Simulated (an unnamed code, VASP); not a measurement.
# Two plane-wave programs on Al3Cu2

Contents of INCAR:

```
SYSTEM = Al3Cu2
PREC     = Accurate       ! precision mode
ENCUT    = 520            ! plane-wave cutoff, eV
EDIFF    = 1E-6           ! SCF threshold, eV
ISMEAR   = -1             ! smearing method
SIGMA    = 0.1069         ! smearing width, eV
LREAL    = Auto         
LASPH    = .True.         ! aspherical terms in the spheres
NELM     = 100            ! most SCF steps
ALGO     = Normal         ! electronic algorithm
ISIF     = 2              ! what is computed and relaxed
LWAVE    = .False.        ! write WAVECAR
LCHARG   = .True.         ! write CHGCAR
GGA      = PS             ! functional
LELF     = .True.         ! ELF
LVHAR    = .True.       
NBANDS   = 78             ! bands
```

File KPOINTS:

```
Automatic mesh
0
Gamma
  4 3 3
  0 0 0
```

The input POSCAR:

```
Al3Cu2
1.0
    6.8921920000     -0.1854640000     -0.0600550000
   -0.1854640000      6.9738980000      0.0067840000
   -0.0600550000      0.0067840000      7.0022850000
Al Cu
12 8
Direct
    0.5075571722      0.0279027697      0.8350089393
    0.2838128279      0.9440087750      0.5893353248
    0.0561898026      0.0753513382      0.8956522920
    0.4319862322      0.7015152413      0.3312925265
    0.8512827267      0.3755861948      0.9388235224
    0.6183387497      0.4888715254      0.6494993649
    0.8613342875      0.1473703231      0.5891870908
    0.7320247859      0.8241217998      0.0626848067
    0.1418547701      0.4345653169      0.4522678435
    0.1177819472      0.7290806647      0.1195649357
    0.4362142582      0.3946507667      0.1265738774
    0.3441033743      0.6580710327      0.8460198938
    0.9783197605      0.8764672732      0.4149586194
    0.8132207869      0.1693372684      0.2256723534
    0.1999651142      0.0597128215      0.2394360333
    0.9691849155      0.7322436488      0.7909648582
    0.3298528167      0.3167636956      0.7608475952
    0.6071855635      0.8357137687      0.5997333343
    0.8218597660      0.5614404141      0.3513433343
    0.5124152062      0.2025076680      0.4222774876
```

Input for the unnamed code:

```yaml
crystal:
  lattice:
    - [6.892192, -0.185464, -0.060055]
    - [-0.185464, 6.973898, 0.006784]
    - [-0.060055, 0.006784, 7.002285]
  atoms:
    - { symbol: Al, position: [0.5075571722, 0.0279027697, 0.8350089393] }
    - { symbol: Al, position: [0.2838128279, 0.944008775, 0.5893353248] }
    - { symbol: Al, position: [0.0561898026, 0.0753513382, 0.895652292] }
    - { symbol: Al, position: [0.4319862322, 0.7015152413, 0.3312925265] }
    - { symbol: Al, position: [0.8512827267, 0.3755861948, 0.9388235224] }
    - { symbol: Al, position: [0.6183387497, 0.4888715254, 0.6494993649] }
    - { symbol: Al, position: [0.8613342875, 0.1473703231, 0.5891870908] }
    - { symbol: Al, position: [0.7320247859, 0.8241217998, 0.0626848067] }
    - { symbol: Al, position: [0.1418547701, 0.4345653169, 0.4522678435] }
    - { symbol: Al, position: [0.1177819472, 0.7290806647, 0.1195649357] }
    - { symbol: Al, position: [0.4362142582, 0.3946507667, 0.1265738774] }
    - { symbol: Al, position: [0.3441033743, 0.6580710327, 0.8460198938] }
    - { symbol: Cu, position: [0.9783197605, 0.8764672732, 0.4149586194] }
    - { symbol: Cu, position: [0.8132207869, 0.1693372684, 0.2256723534] }
    - { symbol: Cu, position: [0.1999651142, 0.0597128215, 0.2394360333] }
    - { symbol: Cu, position: [0.9691849155, 0.7322436488, 0.7909648582] }
    - { symbol: Cu, position: [0.3298528167, 0.3167636956, 0.7608475952] }
    - { symbol: Cu, position: [0.6071855635, 0.8357137687, 0.5997333343] }
    - { symbol: Cu, position: [0.821859766, 0.5614404141, 0.3513433343] }
    - { symbol: Cu, position: [0.5124152062, 0.202507668, 0.4222774876] }
basis:
  ecutwfc: 420
kpoints:
  mp_grid: { grid: [4, 3, 3] }
hamiltonian:
  xc: pbesol
scf:
  occupations: { method: fermi_dirac, width: 0.1069 }
output:
  forces: true
  stress: true
  eigenvalues: true
  populations: true
  write_density: true
  write_potential: true
  elf: true
  volumetric_format: npy
```

Alike in both runs: task single point; functional PBEsol; k mesh 4 × 3 × 3; occupations fermi-dirac, width 0.1069 eV; no spin polarisation.

```csv
,VASP,unnamed code
version,VASP 6.6.1,unnamed code
potentials or method,"VASP PAW PBE potentials, release 64 (Al, Cu)","scalar-relativistic, plane waves, PAW"
plane-wave cutoff (eV),520,420
valence electrons in the cell,124,188
```

The unnamed code gave:

* gap on the k mesh at the Fermi level (eV): none
* rms of the force components (eV/Å): 0.716

Q: Which values does VASP return?

A: gap on the k mesh at the Fermi level (eV): none; rms of the force components (eV/Å): 0.718.

VASP's potentials were made for PBE, not for PBEsol. Atom by atom the forces differ by 0.008 eV/Å (rms over components). A gap of «none» marks a metal or a gap that the smearing closes. VASP's potentials hold 124 valence electrons a cell and the unnamed code's 188, so a difference there can come from the potentials and not from the codes.

How long it took:

|  | unnamed code | VASP |
| --- | --- | --- |
| wall time | 90 s | not given |
| run on | 2 threads | 1 core |
| processor | Intel Xeon at 2.5 GHz (Skylake/Cascade Lake) | Intel Xeon 6975P-C (Granite Rapids) |
| launch command | `dft run input.yaml --threads 2 --pin off --max-ram 5120MiB --backend cpu --events-out ev --progress --plain --runs-dir out` | `mpirun -np 1 vasp_std > vasp.out` |

Each time is that of a single run on a shared host, so it is rough. A run may also have computed things that aren't shown. The unnamed code was a development build. These times show the scale of the cost.
